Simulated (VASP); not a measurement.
Runs of VASP 6.6.1 on LiNbO3. The structure is that of space group R3c (No. 161), or close to it. The cells are those of the table. 

| cell | gap on the mesh (eV) | pressure (GPa) | largest force (eV/Å) |
| --- | --- | --- | --- |
| a = 5.296 Å, angles 58.5°, 10 atoms | 3.44 | -1.3 | 0.18 |
| a = 5.665 Å, angles 53.7°, 10 atoms | (c) | -14.6 | 0.78 |
| a = 5.326 Å, angles 57.8°, 10 atoms | 3.47 | -1.0 | 0.13 |
| a = 5.433 Å, angles 58.5°, 10 atoms | 3.11 | -16.3 | 0.99 |
| a = 5.701 Å, angles 53.0°, 10 atoms | 3.11 | -14.4 | 0.75 |
| a = 5.453 Å, angles 55.0°, 10 atoms | 3.49 | 0.3 | 0.11 |
| a = 5.356 Å, angles 57.1°, 10 atoms | 3.49 | -0.6 | 0.08 |
| a = 5.557 Å, angles 53.0°, 10 atoms | 3.43 | (b) | 0.20 |
| a = 5.487 Å, angles 54.4°, 10 atoms | 3.48 | 0.6 | 0.14 |
| a = 5.629 Å, angles 54.4°, 10 atoms | (a) | (d) | 0.80 |
| a = 5.561 Å, angles 55.7°, 10 atoms | 3.17 | -15.2 | 0.86 |

Alike in all rows: task single point; level LDA; potentials or basis VASP PAW LDA potentials, release 64 (Li_sv, Nb_sv, O); no spin polarisation; k mesh 6 × 6 × 6; cutoff (eV) 750; smearing gaussian 0.05 eV.

Problem. Fill in the values left out.

Solution. (a) 3.15; (b) 1.1; (c) 3.13; (d) -14.8.

Caveats: the stress differs along the axes, from -3 to 3 GPa (at least some runs); the cell stands under tension (at least some runs); the stress differs along the axes, from -5 to 6 GPa (at least some runs); the stress differs along the axes, from -19 to -12 GPa (at least some runs); the stress differs along the axes, from -4 to 5 GPa (at least some runs); the stress differs along the axes, from -20 to -8 GPa (at least some runs); the stress differs along the axes, from -21 to -11 GPa (at least some runs).

A k mesh can miss the band edges, and the runs leave out spin-orbit coupling on Nb.

Time and hardware: 11 timed runs behind this (LDA single point; inputs of 10 atoms) took 6.8 to 11 min of wall time each (median 8.8 min), on one MPI rank of virtual AMD Turin. Launch command: `mpirun -np 1 vasp_std > vasp.out`. The hosts were shared, so the times are rough.
